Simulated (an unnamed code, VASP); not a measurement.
Ag in VASP and in the unnamed code

```
CELL_PARAMETERS angstrom
-1.59091 1.59091 1.59091
1.59091 -1.59091 1.59091
1.59091 1.59091 -1.59091
ATOMIC_POSITIONS crystal
Ag 0.00000 0.00000 0.00000
```

Alike in both runs: task relaxation of cell and atoms; functional LDA; k mesh 16 × 16 × 16; occupations fermi-dirac, width 0.15 eV; no spin polarisation.

|  | VASP | unnamed code |
| --- | --- | --- |
| version | VASP 6.6.1 | unnamed code |
| potentials or method | VASP PAW LDA potentials, release 64 (Ag) | scalar-relativistic, plane waves, PAW |
| plane-wave cutoff (eV) | 500 | 420 |
| valence electrons in the cell | 11 | 19 |

VASP gave:

```
gap on the k mesh at the Fermi level, each at its own relaxed structure (eV)  : none
relaxed volume (Å³/atom)                                                      : 16.14
relaxed length of the cell vector where the two differ most in proportion (Å) : 2.758
```

Task: What did the unnamed code give for the same quantities?

Result: gap on the k mesh at the Fermi level, each at its own relaxed structure (eV): none; relaxed volume (Å³/atom): 16.12; relaxed length of the cell vector where the two differ most in proportion (Å): 2.756.

LDA's correlation is that of Perdew and Zunger in VASP and of Perdew and Wang (1992) in the unnamed code. A gap of «none» marks a metal or a gap that the smearing closes. VASP's potentials hold 11 valence electrons a cell and the unnamed code's 19, so a difference there can come from the potentials and not from the codes.

Time and hardware:

- unnamed code: 3.6 s of wall time on 4 threads of an Arm Neoverse N1, started by `dft run input.yaml --threads 4 --pin off --max-ram 10240MiB --backend cpu --events-out ev --progress --plain --runs-dir out`.

Each time is that of a single run on a shared host, so it is rough. The unnamed code's time covers its whole relaxation, of 4 steps. The unnamed code was a development build. These times show the scale of the cost.
